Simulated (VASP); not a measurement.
Si: electric field gradients with PBE

The system is Si.

```
Si
1.0
    -1.51029    1.51029    1.51029
     1.51029   -1.51029    1.51029
     1.51029    1.51029   -1.51029
Si
1
Direct
  0.00000 0.00000 0.00000
```

This cell differs from its parent crystal: volume scaled by 0.9405.

```
Program                : VASP 6.6.1
Task                   : electric field gradients
Functional             : PBE
Potentials or basis    : VASP PAW PBE potentials, release 64 (Si)
Cutoff                 : 520 eV
k mesh                 : 18 × 18 × 18
Occupations            : fermi-dirac, width 0.05 eV
Spin                   : no spin polarisation
Dipole correction      : no
Further INCAR settings : ALGO = Normal; EDIFF = 1e-08; NBANDS = 8
```

```yaml
Pressure: 6.4 GPa
Band_gap_on_the_k_mesh: zero (band 2 reaches 22.89 eV, above the bottom of band 3 at 6.34 eV)
```

Levels at points of the mesh, in eV from the Fermi level:
```
           k point  band 1  band 2  band 3  band 4  band 5
(0.00, 0.00, 0.00)  -14.76   12.21   12.21   12.21   12.83
(0.50, 0.00, 0.00)   -7.01   -6.84    5.86    7.67    8.54
(0.50, 0.50, 0.50)   -0.49   -0.49   -0.49    1.80    2.18
```

Wall time 25 s on 1 thread of Intel Xeon 6975P-C, on a shared host, peak memory 0.13 GiB.

Caveat: without QUAD_EFG the Cq values of the log hold for a quadrupole moment of 1 mb, not for the nuclei.
